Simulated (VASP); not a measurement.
Input of a VASP 6.6.1 run:

The input POSCAR:

```
SiSeS
1.0
    3.3923941875      0.0000000000      0.0000000000
   -1.6961970938      2.9378995460      0.0000000000
    0.0000000000      0.0000000000     29.1716634352
Si S Se
1 1 1
Direct
    0.0000000000      0.0000000000      0.3102007697
    0.3333333333      0.6666666667      0.3544683643
    0.6666666667      0.3333333333      0.2608865874
```

The input INCAR.step1:

```
SYSTEM = SiSeS
PREC     = Accurate       ! precision mode
ENCUT    = 520            ! plane-wave cutoff, eV
ISMEAR   = 0              ! smearing method
SIGMA    = 0.01           ! smearing width, eV
LREAL    = .FALSE.        ! projectors in reciprocal space
LASPH    = .TRUE.         ! aspherical terms in the spheres
NELM     = 80             ! most SCF steps
LDIPOL   = .TRUE.       
IDIPOL   = 3            
DIPOL    = 0.5 0.5 0.309
NBANDS   = 15             ! bands
GGA      = PE             ! functional
ALGO     = Normal         ! electronic algorithm
EDIFF    = 1E-4           ! SCF threshold, eV
LWAVE    = .TRUE.         ! write WAVECAR
LCHARG   = .FALSE.        ! write CHGCAR
```

Contents of INCAR.step2:

```
SYSTEM = SiSeS
PREC     = Accurate       ! precision mode
ENCUT    = 520            ! plane-wave cutoff, eV
EDIFF    = 1E-7           ! SCF threshold, eV
ISMEAR   = 0              ! smearing method
SIGMA    = 0.01           ! smearing width, eV
LREAL    = .FALSE.        ! projectors in reciprocal space
LASPH    = .TRUE.         ! aspherical terms in the spheres
NELM     = 80             ! most SCF steps
ALGO     = Normal         ! electronic algorithm
ISIF     = 2              ! what is computed and relaxed
LWAVE    = .FALSE.        ! write WAVECAR
LCHARG   = .FALSE.        ! write CHGCAR
LDIPOL   = .TRUE.       
IDIPOL   = 3            
DIPOL    = 0.5 0.5 0.309
METAGGA  = R2SCAN         ! meta-GGA
LMIXTAU  = .TRUE.       
NBANDS   = 15             ! bands
ISTART   = 1
```

The input KPOINTS:

```
regular mesh
0
G
  12 12 1
  0 0 0
```

Potentials or basis: VASP PAW PBE potentials, release 64 (Si, S, Se).

Run with:

```console
$ cat potpaw_PBE.64/Si/POTCAR potpaw_PBE.64/S/POTCAR potpaw_PBE.64/Se/POTCAR > POTCAR
$ cp INCAR.step1 INCAR
$ mpirun -np 1 vasp_std > vasp.out
$ cp INCAR.step2 INCAR
$ mpirun -np 1 vasp_std > vasp.out
```

Problem. Predict the band gap on the k mesh.

Solution. 1.06 eV (least direct gap 1.81 eV).

Problem. Predict the largest force.

Solution. 0.025 eV/Å.

Forces in eV/Å, atoms in the order of the input:
```
Si   0.000  0.000  0.025
S    0.000  0.000 -0.015
Se   0.000  0.000 -0.010
```

Caveat: the PAW data sets were made with another functional, which shifts forces and pressure a little.

The r2SCAN single point behind this (3 atoms in its input) took 6 min on one MPI rank of Intel Xeon 6975P-C (Granite Rapids). The host was shared, so the time is rough.
